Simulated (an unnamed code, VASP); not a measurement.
# Two plane-wave programs on Be7Te

INCAR

```
SYSTEM = Be7Te
  ALGO = Fast
  EDIFF = 1E-7
  EDIFFG = -0.01
  ENCUT = 600
  GGA = PE
  IBRION = 2
  ISIF = 3
  ISMEAR = 0
  LASPH = .TRUE.
  LCHARG = .FALSE.
  LREAL = Auto
  LWAVE = .FALSE.
  NELM = 100
  NSW = 100
  PREC = Accurate
  SIGMA = 0.1
```

KPOINTS

```
k-points
0
G
  12 12 4
  0 0 0
```

POSCAR

```
Be7Te
1.0
    3.8832186664      0.0000000000      0.0000000000
   -1.9416093332      3.3629660136      0.0000000000
    0.0000000000      0.0000000000     14.2413032177
Be Te
14 2
Direct
    0.0046109821      0.3389218288      0.1901566863
    0.3333333333      0.6666666667      0.3230805848
    0.6610781712      0.6656891533      0.1901566863
    0.3343108467      0.9953890179      0.1901566863
    0.6656891533      0.0046109821      0.8098433137
    0.6666666667      0.3333333333      0.6769194152
    0.9953890179      0.6610781712      0.8098433137
    0.3389218288      0.3343108467      0.8098433137
    0.3337205174      0.0005191440      0.9370763410
    0.0005191440      0.6667986266      0.0629236590
    0.3332013734      0.3337205174      0.0629236590
    0.9994808560      0.3332013734      0.9370763410
    0.6662794826      0.9994808560      0.0629236590
    0.6667986266      0.6662794826      0.9370763410
    0.0000000000      0.0000000000      0.6097171520
    0.0000000000      0.0000000000      0.3902828480
```

Input for the unnamed code:

```yaml
crystal:
  lattice:
    - [3.8832186664, 0.0, 0.0]
    - [-1.9416093332, 3.3629660136, 0.0]
    - [0.0, 0.0, 14.2413032177]
  atoms:
    - { symbol: Be, position: [0.0046109821, 0.3389218288, 0.1901566863] }
    - { symbol: Be, position: [0.3333333333, 0.6666666667, 0.3230805848] }
    - { symbol: Be, position: [0.6610781712, 0.6656891533, 0.1901566863] }
    - { symbol: Be, position: [0.3343108467, 0.9953890179, 0.1901566863] }
    - { symbol: Be, position: [0.6656891533, 0.0046109821, 0.8098433137] }
    - { symbol: Be, position: [0.6666666667, 0.3333333333, 0.6769194152] }
    - { symbol: Be, position: [0.9953890179, 0.6610781712, 0.8098433137] }
    - { symbol: Be, position: [0.3389218288, 0.3343108467, 0.8098433137] }
    - { symbol: Be, position: [0.3337205174, 0.000519144, 0.937076341] }
    - { symbol: Be, position: [0.000519144, 0.6667986266, 0.062923659] }
    - { symbol: Be, position: [0.3332013734, 0.3337205174, 0.062923659] }
    - { symbol: Be, position: [0.999480856, 0.3332013734, 0.937076341] }
    - { symbol: Be, position: [0.6662794826, 0.999480856, 0.062923659] }
    - { symbol: Be, position: [0.6667986266, 0.6662794826, 0.937076341] }
    - { symbol: Te, position: [0.0, 0.0, 0.609717152] }
    - { symbol: Te, position: [0.0, 0.0, 0.390282848] }
basis:
  ecutwfc: 420
kpoints:
  mp_grid: { grid: [12, 12, 4] }
hamiltonian:
  xc: pbe
scf:
  occupations: { method: gaussian, width: 0.1 }
output:
  forces: true
  stress: true
  eigenvalues: true
relax:
  adjacent_minimum: "off"
  f_tol: 0.01
  max_steps: 80
  cell: { stress_tol: 0.05 }
```

Alike in both runs: task relaxation of cell and atoms; functional PBE; k mesh 12 × 12 × 4; occupations gaussian, width 0.1 eV; no spin polarisation.

|  | VASP | unnamed code |
| --- | --- | --- |
| version | VASP 6.6.1 | unnamed code |
| potentials or method | VASP PAW PBE potentials, release 64 (Be, Te) | scalar-relativistic, plane waves, PAW |
| plane-wave cutoff (eV) | 600 | 420 |
| valence electrons in the cell | 40 | 60 |

|  | VASP | unnamed code | unnamed code less VASP |
| --- | --- | --- | --- |
| gap on the k mesh at the Fermi level, each at its own relaxed structure (eV) | none | none | - |
| relaxed volume (Å³/atom) | 11.64 | 11.63 | -0.009 |
| relaxed length of the cell vector where the two differ most in proportion (Å) | 3.884 | 3.883 | -0.0013 |

A gap of «none» marks a metal or a gap that the smearing closes. VASP's potentials hold 40 valence electrons a cell and the unnamed code's 60, so a difference there can come from the potentials and not from the codes.

Neither program's run includes spin-orbit coupling.

Cost of the runs:

- unnamed code: 165 s of wall time on 1 thread of an Intel Xeon at 2.7 GHz, started by `dft run input.yaml --threads 1 --pin off --max-ram 2560MiB --backend cpu --events-out ev --progress --plain --runs-dir out`.

Each run was timed once on a host shared with other jobs, which can slow it. The unnamed code's time covers its whole relaxation, of 3 steps. The unnamed code was a development build.
